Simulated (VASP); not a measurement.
A run of VASP 6.6.1 is set up as follows.

Contents of INCAR:

```
SYSTEM = Mg3CO3
  PREC = Accurate
  ENCUT = 520
  EDIFF = 1E-6
  ISMEAR = 0
  SIGMA = 0.05
  LREAL = .FALSE.
  LASPH = .TRUE.
  NELM = 150
  ALGO = Normal
  ISIF = 2
  LWAVE = .FALSE.
  LCHARG = .FALSE.
  ISPIN = 2
  MAGMOM = 0 0 0 0 0 0 2
  LORBIT = 11
  LDIPOL = .TRUE.
  IDIPOL = 3
  DIPOL = 0.5 0.5 0.341
  GGA = PE
  NBANDS = 27
```

File KPOINTS:

```
regular mesh
0
G
  9 9 1
  0 0 0
```

Contents of POSCAR:

```
Mg3CO3
1.0
    3.0085896345      0.0000000000      0.0000000000
   -1.5042948172      2.6055150530      0.0000000000
    0.0000000000      0.0000000000     23.0789991983
O Mg C
3 3 1
Direct
    0.3333333333      0.6666666667      0.1733177408
    0.0000000000      0.0000000000      0.2797566348
    0.6666666667      0.3333333333      0.3878522578
    0.6666666667      0.3333333333      0.2265371878
    0.3333333333      0.6666666667      0.3281901435
    0.0000000000      0.0000000000      0.4367173425
    0.4444444444     -0.4444444444      0.5550067006
```

Potentials or basis: VASP PAW PBE potentials, release 64 (O, Mg, C).

Command:

```bash
$ cat potpaw_PBE.64/O/POTCAR potpaw_PBE.64/Mg/POTCAR potpaw_PBE.64/C/POTCAR > POTCAR
$ mpirun -np 1 vasp_std > vasp.out
```

Question: What does it give for the largest force?

Answer: 2.994 eV/Å.

Question: What does it give for the net moment?

Answer: 0.76 μB per cell.

Question: Estimate the site moments.

Answer: O -0.00, -0.01 (each value once); Mg +0.00, -0.00 (each value once); C +0.38 μB.

Forces on the atoms (eV/Å):
```
O    0.000  0.000  1.578
O    0.001  0.000  1.518
O    0.019 -0.011  0.295
Mg   0.000  0.000 -2.994
Mg   0.000  0.000 -0.105
Mg  -0.003  0.002  1.096
C   -0.017  0.010 -1.388
```

Caveat: a moment this small can come from the mesh or the smearing.

The PBE single point behind this (7 atoms in its input) took 12 min of wall time on one MPI rank of Intel Xeon Platinum 8488C (Sapphire Rapids). The host was shared with other jobs, which can slow a run.
